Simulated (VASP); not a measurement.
# InSb (P6/mmm) in VASP: relaxation of cell and atoms with PBE

Aim: the relaxation of cell and atoms of InSb with PBE.

Program: VASP 6.6.1. These are calculated values, not measurements. Logs are shortened: lines on timing, memory, paths and dates and some standing lists are left out, and cuts for length are marked.

## (1) The cell of the first run

It takes space group P6/mmm (No. 191, hexagonal). Conventional cell: a = 6.741 Å, b = 6.741 Å, c = 5.439 Å, α = 90.00°, β = 90.00°, γ = 120.00°. Within 4.4 Å of In (site symmetry mmm) lie 6 Sb at 3.34 to 3.37 Å and 4 In at 3.37 Å. Sb (site symmetry 6/mmm) has 6 In at 3.37 Å within 4.4 Å. Sb (site symmetry -6m2) has 6 In at 3.34 Å and 3 Sb at 3.89 Å within 4.4 Å.

## (2) Relaxation of cell and atoms, PBE

The input, INCAR:

```
SYSTEM = InSb
ALGO = Normal
EDIFF = 1E-6
EDIFFG = -0.01
ENCUT = 600
GGA = PE
IBRION = 2
ISIF = 3
ISMEAR = 0
LASPH = .TRUE.
LCHARG = .FALSE.
LREAL = .FALSE.
LWAVE = .FALSE.
NELM = 100
NSW = 100
PREC = Accurate
SIGMA = 0.1
```

The input, KPOINTS:

```
k-points
0
G
  6 6 8
  0 0 0
```

The input, POSCAR:

```
InSb
1.0
    6.7412445419      0.0000000000      0.0000000000
   -3.3706222709      5.8380890264      0.0000000000
    0.0000000000      0.0000000000      5.4389586645
In Sb
3 3
Direct
    0.5000000000      0.0000000000      0.0000000000
    0.5000000000      0.5000000000      0.0000000000
    0.0000000000      0.5000000000      0.0000000000
    0.0000000000      0.0000000000      0.0000000000
    0.3333333333      0.6666666667      0.5000000000
    0.6666666667      0.3333333333      0.5000000000
```

Potentials or basis: VASP PAW PBE potentials, release 64 (In_d, Sb).

On the command line:

```
$ cat potpaw_PBE.64/In_d/POTCAR potpaw_PBE.64/Sb/POTCAR > POTCAR
$ mpirun -np 1 vasp_std > vasp.out
```

OUTCAR:

```text
SYSTEM = InSb
   EDIFF = 1E-6
   EDIFFG = -0.01
   ENCUT = 600
   GGA = PE
   IBRION = 2
   ISIF = 3
   ISMEAR = 0
   LASPH = .TRUE.
   LREAL = .FALSE.
   NELM = 100
   NSW = 100
   PREC = Accurate

 ion  position               nearest neighbor table
   1  0.500  0.000  0.000-   5 3.34   6 3.34   5 3.34   6 3.34   2 3.37   2 3.37   4 3.37   4 3.37
                             3 3.37   3 3.37
   2  0.500  0.500  0.000-   5 3.34   6 3.34   5 3.34   6 3.34   1 3.37   1 3.37   3 3.37   3 3.37
                             4 3.37   4 3.37
   3  0.000  0.500  0.000-   5 3.34   6 3.34   5 3.34   6 3.34   4 3.37   4 3.37   2 3.37   2 3.37
                             1 3.37   1 3.37
   4  0.000  0.000  0.000-   3 3.37   3 3.37   1 3.37   1 3.37   2 3.37   2 3.37
   5  0.333  0.667  0.500-   1 3.34   1 3.34   3 3.34   3 3.34   2 3.34   2 3.34
   6  0.667  0.333  0.500-   1 3.34   1 3.34   3 3.34   3 3.34   2 3.34   2 3.34

  LATTYP: Found a hexagonal cell.
 ALAT       =     6.7412445419
 C/A-ratio  =     0.8068181818

  Lattice vectors:

 A1 = (   6.7412445419,   0.0000000000,   0.0000000000)
 A2 = (  -3.3706222709,   5.8380890264,   0.0000000000)
 A3 = (   0.0000000000,   0.0000000000,   5.4389586645)

Analysis of symmetry for initial positions (statically):
=====================================================================
 Subroutine PRICEL returns:
 Original cell was already a primitive cell.

 Routine SETGRP: Setting up the symmetry group for a
 hexagonal supercell.

 Subroutine GETGRP returns: Found 24 space group operations
 (whereof 24 operations were pure point group operations)
 out of a pool of 24 trial point group operations.

The static configuration has the point symmetry D_6h.

Analysis of symmetry for dynamics (positions and initial velocities):
=====================================================================
 Subroutine PRICEL returns:
 Original cell was already a primitive cell.

 Routine SETGRP: Setting up the symmetry group for a
 hexagonal supercell.

 Subroutine GETGRP returns: Found 24 space group operations
 (whereof 24 operations were pure point group operations)
 out of a pool of 24 trial point group operations.

The dynamic configuration has the point symmetry D_6h.

 Subroutine INISYM returns: Found 24 space group operations
 (whereof 24 operations are pure point group operations),
 and found     1 'primitive' translations

----------------------------------------------------------------------------------------

                                     Primitive cell

  volume of cell :     214.0556

  direct lattice vectors                    reciprocal lattice vectors
     6.741244542  0.000000000  0.000000000     0.148340561  0.085644463  0.000000000
    -3.370622271  5.838089026  0.000000000     0.000000000  0.171288926  0.000000000
     0.000000000  0.000000000  5.438958665     0.000000000  0.000000000  0.183858724

  length of vectors
[... 80 lines left out ...]
 SYSTEM =  InSb
   PREC   = accura    normal or accurate (medium, high low for compatibility)
   ISTART =      0    job   : 0-new  1-cont  2-samecut
   ICHARG =      2    charge: 1-file 2-atom 10-const
   ISPIN  =      1    spin polarized calculation?
   LNONCOLLINEAR =      F non collinear calculations
   LSORBIT =      F    spin-orbit coupling
   LASPH  =      T    aspherical Exc in radial PAW
   ENCUT  =  600.0 eV  44.10 Ry    6.64 a.u.  13.46 13.46 10.86*2*pi/ulx,y,z
   NELM   =    100;   NELMIN=  2; NELMDL= -5     # of ELM steps
   EDIFF  = 0.1E-05   stopping-criterion for ELM
   LREAL  =      F    real-space projection
   EDIFFG = -.1E-01   stopping-criterion for IOM
   NSW    =    100    number of steps for IOM
   IBRION =      2    ionic relax: 0-MD 1-quasi-New 2-CG
   NFREE  =      1    steps in history (QN), initial steepest desc. (CG)
   ISIF   =      3    stress and relaxation
   ISYM   =      2    0-nonsym 1-usesym 2-fastsym
   POTIM  = 0.5000    time-step for ionic-motion
   TEBEG  =    0.0;   TEEND  =   0.0 temperature during run
   PSTRESS=    0.0 pullay stress
   NELECT =      54.0000    total number of electrons
   NUPDOWN=      -1.0000    fix difference up-down
   EMIN   =  10.00;   EMAX   =-10.00  energy-range for DOS
   EFERMI =   0.00;   METHOD = LEGACY
   ISMEAR =     0;   SIGMA  =   0.10  broadening in eV -4-tet -1-fermi 0-gaus
   EFERMI_NEDOS =   21; number of points for ismear=-14 and -15
   IALGO  =     38    algorithm
   IMIX   =      4    mixing-type and parameters
     AMIX     =   0.40;   BMIX     =  1.00
     AMIX_MAG =   1.60;   BMIX_MAG =  1.00
  volume/ion in A,a.u.               =      35.68       240.75
  Fermi-wavevector in a.u.,A,eV,Ry     =   1.034421  1.954772 14.558592  1.070026
  Thomas-Fermi vector in A             =   2.168715
   LORBIT       =      0    0 simple, 1 ext, 2 COOP (PROOUT), +10 PAW based schemes
   GGA     = PE    functional components
   LHFCALC =     F    Hartree Fock is set to
   AEXX    =    0.0000 exact exchange contribution
   IVDW    =     0    specifies the selected vdW correction
   LEPSILON=     F    determine dielectric tensor
   LRPA    =     F    only Hartree local field effects (RPA)
 conjugate gradient relaxation of ions
 non-spin polarized calculation
 Gauss-broadening in eV      SIGMA  =   0.10
  energy-cutoff  :      600.00
  volume of cell :      214.06
 maximum number of plane-waves:      7210
 NGX is ok and might be reduce to    54

--------------------------------------- Ionic step        1  -------------------------------------------

 number of electron      53.9999995 magnetization

 Free energy of the ion-electron system (eV)
  ---------------------------------------------------
  ext. energy  EPLUGINS =         0.00000000
  ---------------------------------------------------
  free energy    TOTEN  =       -18.02050069 eV

  energy without entropy =      -17.98317840  energy(sigma->0) =      -18.00183955

 E-fermi :   4.6666     XC(G=0):  -8.7529

 val. band max:        4.6664794052   @ k =   0.1667   0.1667   0.2500
 cond. band min:       4.6699365356   @ k =   0.3333   0.0000   0.5000
 fundamental gap:      0.0034571303
 Fermi energy:         4.6665650712

 k-point     1 :       0.0000    0.0000    0.0000
  band No.  band energies     occupation
      1      -9.9179      2.00000
      2      -9.8595      2.00000
      3      -9.8595      2.00000
      4      -9.8267      2.00000
      5      -9.7759      2.00000
      6      -9.7215      2.00000
[... 1150 lines left out ...]
--------------------------------------- Ionic step        9  -------------------------------------------

 number of electron      53.9999998 magnetization

 Free energy of the ion-electron system (eV)
  ---------------------------------------------------
  ext. energy  EPLUGINS =         0.00000000
  ---------------------------------------------------
  free energy    TOTEN  =       -18.30634101 eV

  energy without entropy =      -18.27568204  energy(sigma->0) =      -18.29101153

 E-fermi :   5.8407     XC(G=0):  -9.2495

 val. band max:        5.8328338488   @ k =   0.1667   0.1667   0.2500
 cond. band min:       5.8499360284   @ k =   0.5000  -0.0000   0.5000
 fundamental gap:      0.0171021796
 Fermi energy:         5.8406500914

 k-point     1 :       0.0000    0.0000    0.0000
  band No.  band energies     occupation
      1      -8.9889      2.00000
      2      -8.8964      2.00000
      3      -8.8964      2.00000
      4      -8.8528      2.00000
      5      -8.7971      2.00000
      6      -8.6988      2.00000
[... 864 lines left out ...]
  FREE ENERGIE OF THE ION-ELECTRON SYSTEM (eV)
  ---------------------------------------------------
  free  energy   TOTEN  =       -18.3063410132 eV

  energy  without entropy=      -18.2756820434  energy(sigma->0) =      -18.29101153

 reached required accuracy - stopping structural energy minimisation
```

It took 21 min on 1 thread of Intel Xeon 6975P-C (Granite Rapids), shared host; peak memory 0.54 GiB.

Results:

- Free energy: -18.3063 eV
- Relaxed volume: 31.75 Å³/atom
- Relaxed cell: a = 6.427 Å, b = 6.427 Å, c = 5.325 Å, α = 90.00°, β = 90.00°, γ = 120.00°
- Space group after relaxing (to 0.1 Å): P6/mmm (No. 191)
- Energy gained by relaxing: 47.6 meV/atom
- Ionic steps: 9
- Pressure after relaxing: 0.0 GPa
- Band gap on the k mesh: zero (bands 27 and 28 overlap by 0.62 eV)

Step by step:
| step | energy change (eV) | largest force (eV/Å) | pressure (GPa) | volume (Å³) |
| --- | --- | --- | --- | --- |
| 1 | 0.0000 | 0.0000 | -3.32 | 214.06 |
| 2 | -0.2809 | 0.0000 | -0.32 | 191.95 |
| 3 | -0.2829 | 0.0000 | -0.01 | 190.28 |
| 4 | -0.2828 | 0.0000 | 0.09 | 189.83 |
| 5 | -0.2840 | 0.0000 | 0.08 | 189.88 |
| 6 | -0.2857 | 0.0000 | 0.09 | 190.02 |
| 7 | -0.2857 | 0.0000 | 0.09 | 190.04 |
| 8 | -0.2857 | 0.0000 | -0.08 | 190.90 |
| 9 | -0.2858 | 0.0000 | 0.01 | 190.48 |

Final structure:
```
CELL_PARAMETERS angstrom
6.42662 0.00000 0.00000
-3.21331 5.56562 0.00000
0.00000 0.00000 5.32533
ATOMIC_POSITIONS crystal
In 0.50000 0.00000 0.00000
In 0.50000 0.50000 0.00000
In 0.00000 0.50000 0.00000
Sb 0.00000 0.00000 0.00000
Sb 0.33333 0.66667 0.50000
Sb 0.66667 0.33333 0.50000
```

Levels at points of the mesh, in eV from the Fermi level:
```tsv
k point	band 23	band 24	band 25	band 26	band 27	band 28	band 29	band 30	band 31	band 32
(0.00, 0.00, 0.00)	-3.47	-3.47	-1.22	-0.63	0.21	0.41	0.41	0.73	0.73	1.99
(0.50, 0.00, 0.00)	-2.24	-2.02	-1.31	-0.46	-0.19	0.04	0.66	0.81	1.56	1.72
(0.00, 0.00, 0.50)	-3.15	-3.15	-2.88	-2.88	-1.03	-0.05	-0.05	2.11	3.34	3.88
(0.50, 0.00, 0.50)	-2.62	-0.65	-0.49	-0.27	-0.12	0.01	0.99	1.75	2.35	2.65
```

Caveat: semilocal functionals underestimate gaps, and a narrow one can read as zero; spin-orbit coupling is left out, which moves the levels of the heavy elements.
